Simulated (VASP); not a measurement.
Ca, 1 atom in the cell. It takes space group I4/mmm (No. 139, tetragonal). Conventional cell: a = 4.256 Å, b = 4.256 Å, c = 4.704 Å, α = 90.00°, β = 90.00°, γ = 90.00°. Within 5.0 Å of Ca (site symmetry 4/mmm) lie 14 Ca at 3.82 to 4.70 Å.  This cell differs from its parent crystal: strain -0.050 along x and y, +0.050 along z.

| Property | Result |
| --- | --- |
| Program | VASP 6.6.1 |
| Task | single point |
| Functional | LDA |
| Potentials or basis | VASP PAW LDA potentials, release 64 (Ca_sv) |
| Cutoff | 520 eV |
| k mesh | 16 × 16 × 16 |
| Occupations | gaussian, width 0.15 eV |
| Spin | no spin polarisation |
| Dipole correction | no |
| Further INCAR settings | ALGO = Fast; EDIFF = 1e-06; NBANDS = 11 |

Potentials or basis: VASP PAW LDA potentials, release 64 (Ca_sv).

Command:

```sh
$ cat potpaw_LDA.64/Ca_sv/POTCAR > POTCAR
$ mpirun -np 1 vasp_std > vasp.out
```

Hardware: 1 thread of AMD EPYC 9R45 96-Core Processor (Zen 5), with other jobs on the host.

Question: Estimate the wall time of this run.

Answer: Wall time 67 s on 1 thread of AMD EPYC 9R45 96-Core Processor (Zen 5) (shared host), peak memory 0.23 GiB. Counts: scf iterations 12, k points 349.
